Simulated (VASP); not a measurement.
# Mn: relaxation of cell and atoms with PBEsol

The system is Mn.

```
CELL_PARAMETERS angstrom
3.84344 0.00000 0.00000
-1.92172 3.32851 0.00000
0.00000 0.00000 2.43031
ATOMIC_POSITIONS crystal
Mn 0.00000 0.00000 0.00000
Mn 0.33333 0.66667 0.50000
Mn 0.66667 0.33333 0.50000
```

This isn't the form of Mn at room conditions, which is a 58-atom cubic cell.

* Program: VASP 6.6.1
* Task: relaxation of cell and atoms
* Functional: PBEsol
* Potentials or basis: VASP PAW PBE potentials, release 64 (Mn_pv)
* Cutoff: 600 eV
* k mesh: 12 × 12 × 18
* Occupations: gaussian, width 0.1 eV
* Spin: no spin polarisation
* Dipole correction: no
* Further INCAR settings: ALGO = Fast; EDIFF = 1e-07; IBRION = 2; EDIFFG = -0.01; NSW = 80; ISIF = 3

```json
{
  "Relaxed volume": "10.38 Å³/atom",
  "Relaxed cell": "a = 3.852 Å, b = 3.852 Å, c = 2.424 Å, α = 90.00°, β = 90.00°, γ = 120.00°",
  "Space group after relaxing (to 0.1 Å)": "P6/mmm (No. 191)",
  "Energy gained by relaxing": "0.3 meV/atom",
  "Ionic steps": "7",
  "Pressure after relaxing": "0.0 GPa",
  "Band gap on the k mesh": "zero (an odd number of electrons rules out a gap without spin polarisation)"
}
```

The path:
```csv
step,energy change (eV),largest force (eV/Å),pressure (GPa),volume (Å³)
1,0.0000,0.0000,0.67,31.09
2,-0.0003,0.0000,-1.33,31.28
3,-0.0007,0.0000,-0.45,31.20
4,-0.0007,0.0000,-0.44,31.20
5,-0.0008,0.0000,0.31,31.12
6,-0.0008,0.0000,0.07,31.14
7,-0.0008,0.0000,0.03,31.15
```

Final structure:
```
CELL_PARAMETERS angstrom
3.85246 0.00000 0.00000
-1.92623 3.33633 0.00000
0.00000 0.00000 2.42353
ATOMIC_POSITIONS crystal
Mn 0.00000 0.00000 0.00000
Mn 0.33333 0.66667 0.50000
Mn 0.66667 0.33333 0.50000
```

Levels at points of the mesh, in eV from the Fermi level:
```tsv
k point	band 15	band 16	band 17	band 18	band 19	band 20	band 21	band 22	band 23
(0.00, 0.00, 0.00)	-2.27	-1.73	-1.14	-0.55	-0.55	-0.10	-0.10	0.01	0.01
(0.50, 0.00, 0.00)	-2.41	-1.57	-1.14	-1.01	0.07	0.16	1.29	1.35	1.50
(0.00, 0.00, 0.50)	-2.96	-0.72	-0.72	-0.64	-0.64	1.49	1.49	1.90	1.90
(0.50, 0.00, 0.50)	-2.18	-1.40	-0.72	-0.65	0.04	0.47	1.23	1.65	1.85
```

Run time: 8.6 min on 1 thread of Intel(R) Xeon(R) 6975P-C (Granite Rapids), on a shared host, peak memory 0.25 GiB.

Caveat: the highest band is partly filled, so the run has too few bands; the PAW data sets were made with another functional, which shifts forces and pressure a little; the run has no spin polarisation. Spin polarisation is off, so any magnetic state and its effect on volume and gap are missing.
